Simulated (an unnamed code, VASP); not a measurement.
**BiB2As in VASP and in the unnamed code**

The input INCAR:

```
PREC     = Accurate       # precision mode
ENCUT    = 520            # plane-wave cutoff, eV
EDIFF    = 1E-7           # SCF threshold, eV
ISMEAR   = 0              # smearing method
SIGMA    = 0.01           # smearing width, eV
LREAL    = F              # projectors in reciprocal space
LASPH    = T              # aspherical terms in the spheres
NELM     = 100            # most SCF steps
ALGO     = Normal         # electronic algorithm
ISIF     = 2              # what is computed and relaxed
LWAVE    = F              # write WAVECAR
LCHARG   = F              # write CHGCAR
GGA      = PE             # functional
NBANDS   = 21             # bands
```

Contents of KPOINTS:

```
Automatic mesh
0
Gamma
  6 6 4
```

POSCAR

```
BiB2As
1.0
    3.7051492885      0.0000000000      0.0000000000
    0.0000000000      3.7051492885      0.0000000000
    0.0000000000      0.0000000000      5.3022450931
As B Bi
1 2 1
Direct
    0.0000000000      0.0000000000      0.0000000000
    0.0000000000      0.5000000000      0.7809883198
    0.5000000000      0.0000000000      0.2190116802
    0.5000000000      0.5000000000      0.5000000000
```

Input for the unnamed code:

```yaml
crystal:
  lattice:
    - [3.7051492885, 0.0, 0.0]
    - [0.0, 3.7051492885, 0.0]
    - [0.0, 0.0, 5.3022450931]
  atoms:
    - { symbol: As, position: [0.0, 0.0, 0.0] }
    - { symbol: B, position: [0.0, 0.5, 0.7809883198] }
    - { symbol: Bi, position: [0.5, 0.5, 0.5] }
    - { symbol: B, position: [0.5, 0.0, 0.2190116802] }
kpoints:
  mp_grid: { grid: [6, 6, 4] }
hamiltonian:
  xc: pbe
scf:
  occupations: { method: fixed }
  n_extra_bands: 5
output:
  forces: true
  stress: true
  eigenvalues: true
```

Alike in both runs: task single point; functional PBE; k mesh 6 × 6 × 4; no spin polarisation.

|  | VASP | unnamed code |
| --- | --- | --- |
| version | VASP 6.6.1 | unnamed code |
| potentials or method | VASP PAW PBE potentials, release 64 (As, B, Bi_d) | plane waves, PAW |
| plane-wave cutoff (eV) | 520 | 420 |
| occupations | gaussian, width 0.01 eV | fixed |
| valence electrons in the cell | 26 | 36 |

```csv
,VASP,unnamed code,unnamed code less VASP
gap on the k mesh at the Fermi level (eV),0.38,0.39,+0.009
pressure (GPa),-5.0,-5.0,-0.08
rms of the force components (eV/Å),0.040,0.033,-0.0074
```

VASP's potentials hold 26 valence electrons a cell and the unnamed code's 36, so a difference there can come from the potentials and not from the codes.

Neither program's run includes spin-orbit coupling.

Cost of the runs:

- unnamed code: 2.9 s of wall time on 2 threads of an Arm Neoverse V1, started by `dft run input.yaml --threads 2 --pin off --max-ram 2764MiB --backend cpu --events-out ev --progress --plain --runs-dir out`.

Each run was timed once on a shared host, so it is rough. A time includes anything else that the run computed. The unnamed code was a development build.
